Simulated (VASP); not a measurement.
# Pt (Fm-3m) in VASP: further runs

Runs on Pt. Level: PBE. Tasks: single point, relaxation of cell and atoms.

Program: VASP 6.6.1. These are calculated values, not measurements. Logs are shortened: lines on timing, memory, paths and dates and some standing lists are left out, and cuts for length are marked.

## (1) The cell of the first run

Symmetry: Fm-3m, No. 225, cubic system. The conventional cell has a = 3.970 Å, b = 3.970 Å, c = 3.970 Å, α = 90.00°, β = 90.00°, γ = 90.00°. Within 3.7 Å of Pt (site symmetry m-3m) lie 12 Pt at 2.81 Å.

## (2) Single point, PBE

INCAR

```
ALGO = Normal
EDIFF = 1E-6
ENCUT = 500
GGA = PE
GGA_COMPAT = F
ISIF = 2
ISMEAR = 0
LASPH = T
LCHARG = F
LREAL = F
LWAVE = F
NBANDS = 11
NELM = 120
PREC = Accurate
SIGMA = 0.1
```

KPOINTS

```
k-points
0
Gamma
  18 18 18
```

POSCAR

```
Pt
1.0
    0.0000000000      1.9849159179      1.9849159179
    1.9849159179      0.0000000000      1.9849159179
    1.9849159179      1.9849159179      0.0000000000
Pt
1
Direct
    0.0000000000      0.0000000000      0.0000000000
```

Potentials or basis: VASP PAW PBE potentials, release 64 (Pt).

On the command line:

```sh
> cat potpaw_PBE.64/Pt/POTCAR > POTCAR
> mpirun -np 1 vasp_std > vasp.out
```

OUTCAR:

```text
EDIFF = 1E-6
   ENCUT = 500
   GGA = PE
   ISIF = 2
   ISMEAR = 0
   LASPH = T
   LREAL = F
   NELM = 120
   PREC = Accurate

 ion  position               nearest neighbor table
   1  0.000  0.000  0.000-

  LATTYP: Found a face centered cubic cell.
 ALAT       =     3.9698318358

  Lattice vectors:

 A1 = (   0.0000000000,   1.9849159179,   1.9849159179)
 A2 = (   1.9849159179,   0.0000000000,   1.9849159179)
 A3 = (   1.9849159179,   1.9849159179,   0.0000000000)

Analysis of symmetry for initial positions (statically):
=====================================================================
 Subroutine PRICEL returns:
 Original cell was already a primitive cell.

 Routine SETGRP: Setting up the symmetry group for a
 face centered cubic supercell.

 Subroutine GETGRP returns: Found 48 space group operations
 (whereof 48 operations were pure point group operations)
 out of a pool of 48 trial point group operations.

The static configuration has the point symmetry O_h .

Analysis of symmetry for dynamics (positions and initial velocities):
=====================================================================
 Subroutine PRICEL returns:
 Original cell was already a primitive cell.

 Routine SETGRP: Setting up the symmetry group for a
 face centered cubic supercell.

 Subroutine GETGRP returns: Found 48 space group operations
 (whereof 48 operations were pure point group operations)
 out of a pool of 48 trial point group operations.

The dynamic configuration has the point symmetry O_h .

 Subroutine INISYM returns: Found 48 space group operations
 (whereof 48 operations are pure point group operations),
 and found     1 'primitive' translations

----------------------------------------------------------------------------------------

                                     Primitive cell

  volume of cell :      15.6407

  direct lattice vectors                    reciprocal lattice vectors
     0.000000000  1.984915918  1.984915918    -0.251899839  0.251899839  0.251899839
     1.984915918  0.000000000  1.984915918     0.251899839 -0.251899839  0.251899839
     1.984915918  1.984915918  0.000000000     0.251899839  0.251899839 -0.251899839

  length of vectors
     2.807095011  2.807095011  2.807095011     0.436303319  0.436303319  0.436303319

  position of ions in fractional coordinates (direct lattice)
     0.000000000  0.000000000  0.000000000

  ion indices of the primitive-cell ions
   primitive index   ion index
                 1           1

----------------------------------------------------------------------------------------

 KPOINTS: k-points

Automatic generation of k-mesh.
 Grid dimensions read from file:
 generate k-points for:   18   18   18

 Generating k-lattice:

  Cartesian coordinates                     Fractional coordinates (reciprocal lattice)
    -0.013994435  0.013994435  0.013994435     0.055555556  0.000000000  0.000000000
     0.013994435 -0.013994435  0.013994435     0.000000000  0.055555556  0.000000000
     0.013994435  0.013994435 -0.013994435     0.000000000  0.000000000  0.055555556

  Length of vectors
     0.024239073  0.024239073  0.024239073

  Shift w.r.t. Gamma in fractional coordinates (k-lattice)
     0.000000000  0.000000000  0.000000000

 Subroutine IBZKPT returns following result:
 ===========================================

 Found    195 irreducible k-points:

 Following reciprocal coordinates:
            Coordinates               Weight
  0.000000  0.000000  0.000000      1.000000
  0.055556  0.000000  0.000000      8.000000
  0.111111  0.000000  0.000000      8.000000
  0.166667  0.000000  0.000000      8.000000
  0.222222  0.000000  0.000000      8.000000
  0.277778  0.000000  0.000000      8.000000
[... 16 lines left out ...]
 -0.277778  0.055556  0.000000     24.000000
 -0.222222  0.055556  0.000000     24.000000
 [... further k-points ...]
   k-points           NKPTS =    195   k-points in BZ     NKDIM =    195   number of bands    NBANDS=     11
   number of dos      NEDOS =    301   number of ions     NIONS =      1
   total plane-waves  NPLWV =   8000
   dimension x,y,z NGX =    20 NGY =   20 NGZ =   20
   dimension x,y,z NGXF=    40 NGYF=   40 NGZF=   40
   ions per type =               1
   NGX,Y,Z   is equivalent  to a cutoff of  11.84, 11.84, 11.84 a.u.
   NGXF,Y,Z  is equivalent  to a cutoff of  23.69, 23.69, 23.69 a.u.
 SYSTEM =  unknown system
   PREC   = accura    normal or accurate (medium, high low for compatibility)
   ISTART =      0    job   : 0-new  1-cont  2-samecut
   ICHARG =      2    charge: 1-file 2-atom 10-const
   ISPIN  =      1    spin polarized calculation?
   LNONCOLLINEAR =      F non collinear calculations
   LSORBIT =      F    spin-orbit coupling
   LASPH  =      T    aspherical Exc in radial PAW
   ENCUT  =  500.0 eV  36.75 Ry    6.06 a.u.   5.12  5.12  5.12*2*pi/ulx,y,z
   NELM   =    120;   NELMIN=  2; NELMDL= -5     # of ELM steps
   EDIFF  = 0.1E-05   stopping-criterion for ELM
   LREAL  =      F    real-space projection
   EDIFFG = 0.1E-04   stopping-criterion for IOM
   NSW    =      0    number of steps for IOM
   IBRION =     -1    ionic relax: 0-MD 1-quasi-New 2-CG
   NFREE  =      0    steps in history (QN), initial steepest desc. (CG)
   ISIF   =      2    stress and relaxation
   ISYM   =      2    0-nonsym 1-usesym 2-fastsym
   POTIM  = 0.5000    time-step for ionic-motion
   TEBEG  =    0.0;   TEEND  =   0.0 temperature during run
   PSTRESS=    0.0 pullay stress
   NELECT =      10.0000    total number of electrons
   NUPDOWN=      -1.0000    fix difference up-down
   EMIN   =  10.00;   EMAX   =-10.00  energy-range for DOS
   EFERMI =   0.00;   METHOD = LEGACY
   ISMEAR =     0;   SIGMA  =   0.10  broadening in eV -4-tet -1-fermi 0-gaus
   EFERMI_NEDOS =   21; number of points for ismear=-14 and -15
   IALGO  =     38    algorithm
   IMIX   =      4    mixing-type and parameters
     AMIX     =   0.40;   BMIX     =  1.00
     AMIX_MAG =   1.60;   BMIX_MAG =  1.00
  volume/ion in A,a.u.               =      15.64       105.55
  Fermi-wavevector in a.u.,A,eV,Ry     =   1.410336  2.665149 27.062652  1.989049
  Thomas-Fermi vector in A             =   2.532301
   LORBIT       =      0    0 simple, 1 ext, 2 COOP (PROOUT), +10 PAW based schemes
   GGA     = PE    functional components
   LHFCALC =     F    Hartree Fock is set to
   AEXX    =    0.0000 exact exchange contribution
   IVDW    =     0    specifies the selected vdW correction
   LEPSILON=     F    determine dielectric tensor
   LRPA    =     F    only Hartree local field effects (RPA)
 non-spin polarized calculation
 Gauss-broadening in eV      SIGMA  =   0.10
  energy-cutoff  :      500.00
  volume of cell :       15.64
 maximum number of plane-waves:       411
   NGX = 11   NGY = 11   NGZ = 11

 number of electron      10.0000002 magnetization

 Free energy of the ion-electron system (eV)
  ---------------------------------------------------
  ext. energy  EPLUGINS =         0.00000000
  ---------------------------------------------------
  free energy    TOTEN  =        -6.09997009 eV

  energy without entropy =       -6.08869867  energy(sigma->0) =       -6.09433438

 E-fermi :  10.5774     XC(G=0): -13.2728

 val. band max:       10.5770715546   @ k =  -0.3333   0.3889   0.1111
 cond. band min:      10.5880235099   @ k =   0.4444   0.1111   0.0000
 fundamental gap:      0.0109519553
 Fermi energy:        10.5774002178

 k-point     1 :       0.0000    0.0000    0.0000
  band No.  band energies     occupation
      1       0.7652      2.00000
      2       7.0063      2.00000
      3       7.0063      2.00000
      4       7.0063      2.00000
      5       9.0347      2.00000
      6       9.0347      2.00000
      7      25.3128      0.00000
      8      30.0732      0.00000
      9      30.0732      0.00000
     10      30.0732      0.00000
     11      35.2861      0.00000

 k-point     2 :       0.0556    0.0000    0.0000
  band No.  band energies     occupation
      1       0.8853      2.00000
      2       6.9540      2.00000
      3       7.0535      2.00000
      4       7.0535      2.00000
      5       9.0088      2.00000
      6       9.0088      2.00000
      7      25.4952      0.00000
      8      29.4071      0.00000
      9      30.2531      0.00000
     10      30.2531      0.00000
     11      36.0009      0.00000

 k-point     3 :       0.1111    0.0000    0.0000
  band No.  band energies     occupation
      1       1.2354      2.00000
      2       6.8195      2.00000
      3       7.1772      2.00000
      4       7.1772      2.00000
      5       8.9535      2.00000
      6       8.9535      2.00000
      7      25.9883      0.00000
      8      28.0063      0.00000
      9      30.7749      0.00000
     10      30.7749      0.00000
     11      36.6296      0.00000

 k-point     4 :       0.1667    0.0000    0.0000
  band No.  band energies     occupation
      1       1.7786      2.00000
      2       6.6688      2.00000
      3       7.3165      2.00000
      4       7.3165      2.00000
      5       8.9403      2.00000
      6       8.9403      2.00000
      7      26.3187      0.00000
      8      26.6744      0.00000
      9      31.5791      0.00000
     10      31.5792      0.00000
     11      35.0413      0.00000

 k-point     5 :       0.2222    0.0000    0.0000
  band No.  band energies     occupation
      1       2.4329      2.00000
      2       6.6161      2.00000
      3       7.3770      2.00000
      4       7.3770      2.00000
      5       9.0714      2.00000
      6       9.0714      2.00000
      7      24.6106      0.00000
      8      26.9698      0.00000
      9      32.5019      0.00000
     10      32.5019      0.00000
     11      33.8769      0.00000
[... 211 lines left out ...]
 k-point    21 :      -0.3889    0.0556    0.0000
  band No.  band energies     occupation
      1       3.7083      2.00000
      2       6.9786      2.00000
      3       7.0942      2.00000
      4       8.5856      2.00000
      5      10.1370      2.00000
      6      10.8829      0.00002
      7      17.9956      0.00000
      8      25.3785      0.00000
      9      29.1651      0.00000
     10      30.4359      0.00000
     11      36.6383      0.00000

 k-point    22 :      -0.3333    0.0556    0.0000
  band No.  band energies     occupation
      1       3.6110      2.00000
      2       7.1017      2.00000
      3       7.2083      2.00000
      4       7.6204      2.00000
      5       9.6905      2.00000
      6      10.3912      1.99155
      7      19.9829      0.00000
      8      25.9003      0.00000
      9      29.8592      0.00000
     10      31.8054      0.00000
     11      35.0466      0.00000

 k-point    23 :      -0.2778    0.0556    0.0000
  band No.  band energies     occupation
      1       3.3080      2.00000
      2       6.8519      2.00000
      3       7.2768      2.00000
      4       7.3454      2.00000
      5       9.2266      2.00000
      6       9.9139      2.00000
      7      22.0718      0.00000
      8      26.5614      0.00000
      9      30.7268      0.00000
     10      33.5165      0.00000
     11      33.5278      0.00000

 k-point    24 :      -0.2222    0.0556    0.0000
  band No.  band energies     occupation
      1       2.7523      2.00000
      2       6.5456      2.00000
      3       7.3789      2.00000
      4       7.4424      2.00000
      5       8.8594      2.00000
      6       9.4980      2.00000
      7      24.0574      0.00000
      8      27.0459      0.00000
      9      31.2613      0.00000
     10      32.7751      0.00000
     11      33.9786      0.00000

 [... further k-points ...]

------------------------ aborting loop because EDIFF is reached ----------------------------------------

  FORCE on cell =-STRESS in cart. coord.  units (eV):
  Direction    XX          YY          ZZ          XY          YZ          ZX
  --------------------------------------------------------------------------------------
  -------------------------------------------------------------------------------------
  Total       -0.0411210     -0.0411210     -0.0411210      0.0000000      0.0000000      0.0000000
  in kB       -4.2122888     -4.2122888     -4.2122888      0.0000000      0.0000000      0.0000000
  external PRESSURE =      -4.2122888 kB  Pullay stress =       0.0000000 kB

 VOLUME and BASIS-vectors are now :
 -----------------------------------------------------------------------------
  energy-cutoff  :      500.00
  volume of cell :       15.64
      direct lattice vectors                 reciprocal lattice vectors
     0.000000000  1.984915918  1.984915918    -0.251899839  0.251899839  0.251899839
     1.984915918  0.000000000  1.984915918     0.251899839 -0.251899839  0.251899839
     1.984915918  1.984915918  0.000000000     0.251899839  0.251899839 -0.251899839

 POSITION                                       TOTAL-FORCE (eV/Angst)
 -----------------------------------------------------------------------------------
      0.00000      0.00000      0.00000         0.000000      0.000000     -0.000000
 -----------------------------------------------------------------------------------
    total drift:                               -0.000000      0.000000      0.000000

  FREE ENERGIE OF THE ION-ELECTRON SYSTEM (eV)
  ---------------------------------------------------
  free  energy   TOTEN  =        -6.0999700859 eV

  energy  without entropy=       -6.0886986739  energy(sigma->0) =       -6.09433438
```

Wall time 18 s (1 thread of Intel Xeon 8481C, shared host); peak memory 0.15 GiB.

What came out:

```
Free energy            : -6.1000 eV
Pressure               : -0.4 GPa
Band gap on the k mesh : zero (bands 5 and 6 overlap by 2.09 eV)
```

Caveat: spin-orbit coupling is left out, which moves the levels of the heavy elements.

## (3) Relaxation of cell and atoms, PBE

This run uses another cell than the first one, of 15.83 Å³/atom.

INCAR

```
PREC = Accurate
ENCUT = 500
EDIFF = 1E-7
ISMEAR = 0
SIGMA = 0.1
LREAL = False
LASPH = True
NELM = 120
ALGO = Normal
ISIF = 3
LWAVE = False
LCHARG = False
GGA = PE
IBRION = 2
NSW = 50
EDIFFG = -0.003
GGA_COMPAT = False
NELMIN = 4
```

KPOINTS

```
Automatic mesh
0
Gamma
  18 18 18
```

POSCAR

```
Pt
1.0
    0.0000000000      1.9929972726      1.9929972726
    1.9929972726      0.0000000000      1.9929972726
    1.9929972726      1.9929972726      0.0000000000
Pt
1
Direct
    0.0000000000      0.0000000000      0.0000000000
```

Potentials or basis: VASP PAW PBE potentials, release 64 (Pt).

On the command line:

```sh
> cat potpaw_PBE.64/Pt/POTCAR > POTCAR
> mpirun -np 1 vasp_std > vasp.out
```

OUTCAR:

```text
PREC = Accurate
   ENCUT = 500
   EDIFF = 1E-7
   ISMEAR = 0
   LREAL = False
   LASPH = True
   NELM = 120
   ISIF = 3
   GGA = PE
   IBRION = 2
   NSW = 50
   EDIFFG = -0.003
   NELMIN = 4

 ion  position               nearest neighbor table
   1  0.000  0.000  0.000-

  LATTYP: Found a face centered cubic cell.
 ALAT       =     3.9859945452

  Lattice vectors:

 A1 = (   0.0000000000,   1.9929972726,   1.9929972726)
 A2 = (   1.9929972726,   0.0000000000,   1.9929972726)
 A3 = (   1.9929972726,   1.9929972726,   0.0000000000)

Analysis of symmetry for initial positions (statically):
=====================================================================
 Subroutine PRICEL returns:
 Original cell was already a primitive cell.

 Routine SETGRP: Setting up the symmetry group for a
 face centered cubic supercell.

 Subroutine GETGRP returns: Found 48 space group operations
 (whereof 48 operations were pure point group operations)
 out of a pool of 48 trial point group operations.

The static configuration has the point symmetry O_h .

Analysis of symmetry for dynamics (positions and initial velocities):
=====================================================================
 Subroutine PRICEL returns:
 Original cell was already a primitive cell.

[... 223 lines left out ...]
--------------------------------------- Ionic step        3  -------------------------------------------

 number of electron      10.0000002 magnetization

 Free energy of the ion-electron system (eV)
  ---------------------------------------------------
  ext. energy  EPLUGINS =         0.00000000
  ---------------------------------------------------
  free energy    TOTEN  =        -6.10018120 eV

  energy without entropy =       -6.08893673  energy(sigma->0) =       -6.09455896

 E-fermi :  10.6078     XC(G=0): -13.2826

 val. band max:       10.6075728439   @ k =  -0.3333   0.3889   0.1111
 cond. band min:      10.6186711539   @ k =   0.4444   0.1111   0.0000
 fundamental gap:      0.0110983100
 Fermi energy:        10.6078234226

 k-point     1 :       0.0000    0.0000    0.0000
  band No.  band energies     occupation
      1       0.7776      2.00000
      2       7.0271      2.00000
      3       7.0271      2.00000
      4       7.0271      2.00000
      5       9.0611      2.00000
      6       9.0611      2.00000
      7      25.3392      0.00000
      8      30.1089      0.00000
      9      30.1089      0.00000
[... 265 lines left out ...]
 k-point    24 :      -0.2222    0.0556    0.0000
  band No.  band energies     occupation
      1       2.7673      2.00000
      2       6.5650      2.00000
      3       7.4005      2.00000
      4       7.4641      2.00000
      5       8.8850      2.00000
      6       9.5254      2.00000
      7      24.0977      0.00000
      8      27.0797      0.00000
      9      31.3091      0.00000

 [... further k-points ...]

------------------------ aborting loop because EDIFF is reached ----------------------------------------

  FORCE on cell =-STRESS in cart. coord.  units (eV):
  Direction    XX          YY          ZZ          XY          YZ          ZX
  --------------------------------------------------------------------------------------
  -------------------------------------------------------------------------------------
  Total       -0.0029213     -0.0029213     -0.0029213     -0.0000000     -0.0000000     -0.0000000
  in kB       -0.2997389     -0.2997389     -0.2997389     -0.0000000     -0.0000000     -0.0000000
  external PRESSURE =      -0.2997389 kB  Pullay stress =       0.0000000 kB
[... 16 lines left out ...]
  FREE ENERGIE OF THE ION-ELECTRON SYSTEM (eV)
  ---------------------------------------------------
  free  energy   TOTEN  =        -6.1001811961 eV

  energy  without entropy=       -6.0889367279  energy(sigma->0) =       -6.09455896

 reached required accuracy - stopping structural energy minimisation
```

CONTCAR:

```text
Pt
   1.00000000000000
     0.0000000000000000    1.9838322233856991    1.9838322233856991
     1.9838322233856991   -0.0000000000000000    1.9838322233856991
     1.9838322233856991    1.9838322233856991   -0.0000000000000000
  Pt
     1
Direct
     0.0000000000000000    0.0000000000000000    0.0000000000000000

  0.00000000E+00  0.00000000E+00  0.00000000E+00
```

Wall time 36 s (1 thread of Intel Xeon 8481C, shared host); peak memory 0.17 GiB.

What came out:

```
Free energy                           : -6.1002 eV
Relaxed volume                        : 15.62 Å³/atom
Relaxed cell                          : a = 2.806 Å, b = 2.806 Å, c = 2.806 Å, α = 60.00°, β = 60.00°, γ = 60.00°
Space group after relaxing (to 0.1 Å) : Fm-3m (No. 225)
Energy gained by relaxing             : 2.3 meV/atom
Ionic steps                           : 3
Pressure after relaxing               : 0.0 GPa
Band gap on the k mesh                : zero (bands 5 and 6 overlap by 2.10 eV)
```

Step by step:
```csv
step,energy change (eV),largest force (eV/Å),pressure (GPa),volume (Å³)
1,0.0000,0.0000,-3.33,15.83
2,0.0123,0.0000,9.33,15.09
3,-0.0023,0.0000,-0.03,15.62
```

Final structure:
```yaml
crystal:
  lattice:
    - [0.00000, 1.98383, 1.98383]
    - [1.98383, 0.00000, 1.98383]
    - [1.98383, 1.98383, 0.00000]
  atoms:
    - { symbol: Pt, position: [0.00000, 0.00000, 0.00000] }
```

Caveat: spin-orbit coupling is left out, which moves the levels of the heavy elements.
